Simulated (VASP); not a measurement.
TiO2: phonons with r2SCAN

Crystal: TiO2.

```xyz
6
Lattice="-1.8890 1.8890 4.7918 1.8890 -1.8890 4.7918 1.8890 1.8890 -4.7918" Properties=species:S:1:pos:R:3 pbc="T T T"
Ti    0.0000    0.0000    0.0000
Ti    0.0000    1.8890    2.3959
O     0.0000    0.0000    1.9865
O     0.0000    1.8890    4.3824
O     0.0000    1.8890    0.4094
O     0.0000    0.0000    7.5970
```

* Program: VASP 6.6.1
* Task: phonons
* Functional: r2SCAN
* Potentials or basis: VASP PAW PBE potentials, release 64 (Ti_sv, O)
* Cutoff: 520 eV
* k mesh: 6 × 6 × 6
* Occupations: gaussian, width 0.01 eV
* Spin: no spin polarisation
* Dipole correction: no
* Further INCAR settings: ALGO = Normal; EDIFF = 1e-08; IBRION = 6; POTIM = 0.015; NSW = 1

```
Highest phonon frequency at Γ, LO-TO splitting left out : 646 cm⁻¹
```

Phonon frequencies in cm⁻¹ (negative: imaginary):
| q point | frequencies |
| --- | --- |
| (0.000, 0.000, 0.000) | -5 0 0 157 157 183 183 258 258 350 398 443 443 512 527 551 646 646 |

Run time: 31 min on 4 MPI ranks on Oxide Virtual Turin-like Processor, on a shared host, peak memory 0.46 GiB a rank.

Caveat: the cell stands under pressure or tension, which shifts response properties.
